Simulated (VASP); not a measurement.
# Ti3H in VASP: further runs, part 2 of 2

VASP 6.6.1.

## (3) Single point, PBE

The input, INCAR:

```
PREC     = Accurate       # precision mode
ENCUT    = 520            # plane-wave cutoff, eV
EDIFF    = 1E-7           # SCF threshold, eV
ISMEAR   = 0              # smearing method
SIGMA    = 0.1            # smearing width, eV
LREAL    = F              # projectors in reciprocal space
LASPH    = T              # aspherical terms in the spheres
NELM     = 60             # most SCF steps
ALGO     = Normal         # electronic algorithm
ISIF     = 2              # what is computed and relaxed
LWAVE    = F              # write WAVECAR
LCHARG   = T              # write CHGCAR
LDIPOL   = T            
IDIPOL   = 3            
DIPOL    = 0.5 0.5 0.315
GGA      = PE             # functional
LELF     = T              # ELF
LVHAR    = T            
LVACPOTAV= T            
NBANDS   = 47             # bands
```

The input, KPOINTS:

```
regular mesh
0
Gamma
  6 6 1
```

The input, POSCAR:

```
Ti3H
1.0
    4.6037402164      0.0000000000      0.0000000000
   -2.3018701082      3.9869559799      0.0000000000
    0.0000000000      0.0000000000     22.4968206792
Ti H
6 2
Direct
    0.6666666667      0.3333333333      0.1778029019
    0.3333333333      0.6666666667      0.2195747837
    0.0000000000      0.0000000000      0.2613466656
    0.6666666667      0.3333333333      0.2980472718
    0.3333333333      0.6666666667      0.3304570052
    0.0000000000      0.0000000000      0.3776898434
    0.3376320199      1.0000000000      0.4261411342
    0.6623679801      1.0000000000      0.4261411342
```

Potentials or basis: VASP PAW PBE potentials, release 64 (Ti_sv, H).

Launch:

```bash
> cat potpaw_PBE.64/Ti_sv/POTCAR potpaw_PBE.64/H/POTCAR > POTCAR
> mpirun -np 1 vasp_std > vasp.out
```

OUTCAR:

```text
PREC = Accurate
   ENCUT = 520
   EDIFF = 1E-7
   ISMEAR = 0
   LREAL = F
   LASPH = T
   NELM = 60
   ISIF = 2
   GGA = PE

 ion  position               nearest neighbor table
   1  0.667  0.333  0.178-   4 2.71   2 2.82   2 2.82   2 2.82
   2  0.333  0.667  0.220-   5 2.49   1 2.82   1 2.82   3 2.82   1 2.82   3 2.82   3 2.82
   3  0.000  0.000  0.261-   6 2.62   4 2.78   4 2.78   4 2.78   2 2.82   2 2.82   2 2.82
   4  0.667  0.333  0.298-   1 2.71   5 2.76   5 2.76   5 2.76   3 2.78   3 2.78   3 2.78
   5  0.333  0.667  0.330-   2 2.49   4 2.76   4 2.76   4 2.76   6 2.86   6 2.86   6 2.86
   6  0.000  0.000  0.378-   7 1.90   8 1.90   3 2.62   5 2.86   5 2.86   5 2.86
   7  0.338  0.000  0.426-   6 1.90
   8  0.662  0.000  0.426-   6 1.90

  LATTYP: Found a hexagonal cell.
 ALAT       =     4.6037402164
 C/A-ratio  =     4.8866399105

  Lattice vectors:

 A1 = (   4.6037402164,   0.0000000000,   0.0000000000)
 A2 = (  -2.3018701082,   3.9869559799,   0.0000000000)
 A3 = (   0.0000000000,   0.0000000000,  22.4968206792)

Analysis of symmetry for initial positions (statically):
=====================================================================
 Subroutine PRICEL returns:
 Original cell was already a primitive cell.

 Routine SETGRP: Setting up the symmetry group for a
 hexagonal supercell.

 Subroutine GETGRP returns: Found  2 space group operations
 (whereof  2 operations were pure point group operations)
 out of a pool of 24 trial point group operations.

The static configuration has the point symmetry C_1h.

Analysis of symmetry for dynamics (positions and initial velocities):
=====================================================================
 Subroutine PRICEL returns:
 Original cell was already a primitive cell.

 Routine SETGRP: Setting up the symmetry group for a
 hexagonal supercell.

 Subroutine GETGRP returns: Found  2 space group operations
 (whereof  2 operations were pure point group operations)
 out of a pool of 24 trial point group operations.
[... 130 lines left out ...]
   LEPSILON=     F    determine dielectric tensor
   LRPA    =     F    only Hartree local field effects (RPA)
 non-spin polarized calculation
 Gauss-broadening in eV      SIGMA  =   0.10
  energy-cutoff  :      520.00
  volume of cell :      412.93
 maximum number of plane-waves:     11163
 NGX is ok and might be reduce to    36

 dipolmoment           0.000000      0.000000     -0.025451 electrons x Angstroem

 number of electron      73.9999981 magnetization

 dipolmoment           0.000000      0.000000      0.146549 electrons x Angstroem

 Free energy of the ion-electron system (eV)
  ---------------------------------------------------
  ext. energy  EPLUGINS =         0.00000000
  ---------------------------------------------------
  free energy    TOTEN  =       -47.74801208 eV

  energy without entropy =      -47.66560611  energy(sigma->0) =      -47.70680909

 E-fermi :  -0.9244     XC(G=0):  -3.9607

 val. band max:       -0.9266698895   @ k =   0.0000   0.1667   0.0000
 cond. band min:      -0.9026626526   @ k =  -0.3333   0.1667   0.0000
 fundamental gap:      0.0240072369
 Fermi energy:        -0.9243612810

 k-point     1 :       0.0000    0.0000    0.0000
  band No.  band energies     occupation
      1     -58.0052      2.00000
      2     -57.7400      2.00000
      3     -57.4288      2.00000
      4     -57.3027      2.00000
      5     -57.2885      2.00000
      6     -57.1859      2.00000
[... 639 lines left out ...]
     46       0.4747      0.00000
     47       0.6585      0.00000

------------------------ aborting loop because EDIFF is reached ----------------------------------------

  FORCE on cell =-STRESS in cart. coord.  units (eV):
  Direction    XX          YY          ZZ          XY          YZ          ZX
  --------------------------------------------------------------------------------------
  -------------------------------------------------------------------------------------
  Total        0.0445255     -3.3902117     -2.2677038      0.0000000     -1.6067850      0.0000000
  in kB        0.1727610    -13.1541866     -8.7988013      0.0000000     -6.2344040      0.0000000
  external PRESSURE =      -7.2600757 kB  Pullay stress =       0.0000000 kB

 VOLUME and BASIS-vectors are now :
 -----------------------------------------------------------------------------
  energy-cutoff  :      520.00
  volume of cell :      412.93
      direct lattice vectors                 reciprocal lattice vectors
     4.603740216  0.000000000  0.000000000     0.217214689  0.125408959  0.000000000
    -2.301870108  3.986955980  0.000000000     0.000000000  0.250817918  0.000000000
     0.000000000  0.000000000 22.496820679     0.000000000  0.000000000  0.044450725

 POSITION                                       TOTAL-FORCE (eV/Angst)
 -----------------------------------------------------------------------------------
      2.30187      1.32899      4.00000        -0.000000     -0.033875      0.086769
     -0.00000      2.65797      4.93973        -0.000000      0.102825      0.429077
      0.00000      0.00000      5.87947        -0.000000     -0.100495     -0.946662
      2.30187      1.32899      6.70512        -0.000000      0.052036     -0.569625
     -0.00000      2.65797      7.43423        -0.000000      0.615400      1.547909
      0.00000      0.00000      8.49682        -0.000000      0.198174      1.429119
      1.55437      0.00000      9.58682        -0.346040     -0.417032     -0.988294
      3.04937      0.00000      9.58682         0.346040     -0.417032     -0.988294
 -----------------------------------------------------------------------------------
    total drift:                                0.000000     -0.000002      0.000447

  FREE ENERGIE OF THE ION-ELECTRON SYSTEM (eV)
  ---------------------------------------------------
  free  energy   TOTEN  =       -47.7480120758 eV

  energy  without entropy=      -47.6656061098  energy(sigma->0) =      -47.70680909

 vacuum level on the upper side and lower side of the slab         3.938         2.494
```

Run time: 22 min. Hardware: 1 thread of Intel Xeon 8259CL, shared host; peak memory 0.58 GiB.

Results:

```yaml
Free_energy: -47.7480 eV
Largest_force: 1.666 eV/Å
Band_gap_on_the_k_mesh: zero (bands 37 and 38 overlap by 0.26 eV)
```

Forces in eV/Å, atoms in the order of the input:
```
Ti   0.000 -0.034  0.087
Ti   0.000  0.103  0.429
Ti   0.000 -0.100 -0.947
Ti   0.000  0.052 -0.570
Ti   0.000  0.615  1.548
Ti   0.000  0.198  1.429
H   -0.346 -0.417 -0.988
H    0.346 -0.417 -0.988
```

## (4) Single point, PBE

Changes to INCAR since step 3:

```diff
@@ -11,10 +11,7 @@
 LWAVE    = F              # write WAVECAR
-LCHARG   = T              # write CHGCAR
+LCHARG   = F              # write CHGCAR
 LDIPOL   = T            
 IDIPOL   = 3            
-DIPOL    = 0.5 0.5 0.315
+DIPOL    = 0.5 0.5 0.322
 GGA      = PE             # functional
-LELF     = T              # ELF
-LVHAR    = T            
-LVACPOTAV= T            
 NBANDS   = 47             # bands
```

KPOINTS is that of step 3.

Changes to POSCAR since step 3:

```diff
@@ -14,3 +14,3 @@
     0.0000000000      0.0000000000      0.3776898434
-    0.3376320199      1.0000000000      0.4261411342
-    0.6623679801      1.0000000000      0.4261411342
+    0.3376320199      1.0000000000      0.4545895985
+    0.6623679801      1.0000000000      0.4545895985
```

Launch:

```bash
> cat potpaw_PBE.64/Ti_sv/POTCAR potpaw_PBE.64/H/POTCAR > POTCAR
> mpirun -np 1 vasp_std > vasp.out
```

Wall time 23 min (1 thread of Intel Xeon 8259CL, shared host); peak memory 0.58 GiB.

The run converged. Its results:

* Free energy: -46.6653 eV
* Largest force: 1.168 eV/Å
* Band gap on the k mesh: zero (bands 37 and 38 overlap by 0.24 eV)

Forces on the atoms (eV/Å):
```
Ti   0.000 -0.064  0.072
Ti   0.000 -0.001  0.461
Ti   0.000  0.014 -0.499
Ti   0.000  0.117 -0.383
Ti   0.000  0.134  0.493
Ti   0.000  0.183  1.015
H    0.995 -0.191 -0.580
H   -0.995 -0.191 -0.580
```

Levels at points of the mesh, in eV from the Fermi level:
```tsv
k point	band 33	band 34	band 35	band 36	band 37	band 38	band 39	band 40	band 41	band 42
(0.00, 0.00, 0.00)	-0.51	-0.48	-0.47	-0.17	-0.16	-0.12	0.02	0.06	0.55	0.56
(0.50, 0.00, 0.00)	-0.64	-0.39	-0.37	-0.20	-0.15	-0.02	0.09	0.38	0.45	0.85
(0.00, 0.50, 0.00)	-0.74	-0.39	-0.26	-0.25	-0.11	0.03	0.23	0.36	0.50	0.70
```

## (5) Summary

```csv
cell,gap on the mesh (eV),largest force (eV/Å)
"as given, atomic positions A",none,2.02
"as given, atomic positions B",none,1.67
"as given, atomic positions C",none,1.17
```

Alike in all rows: task single point; level PBE; potentials or basis VASP PAW PBE potentials, release 64 (Ti_sv, H); no spin polarisation; k mesh 6 × 6 × 1; cutoff (eV) 520; smearing gaussian 0.1 eV.

Total energies depend on the potentials used, so only differences within one code and one set of settings carry meaning.

The gap in the log of VASP goes by the Fermi energy; the results here count the filled bands.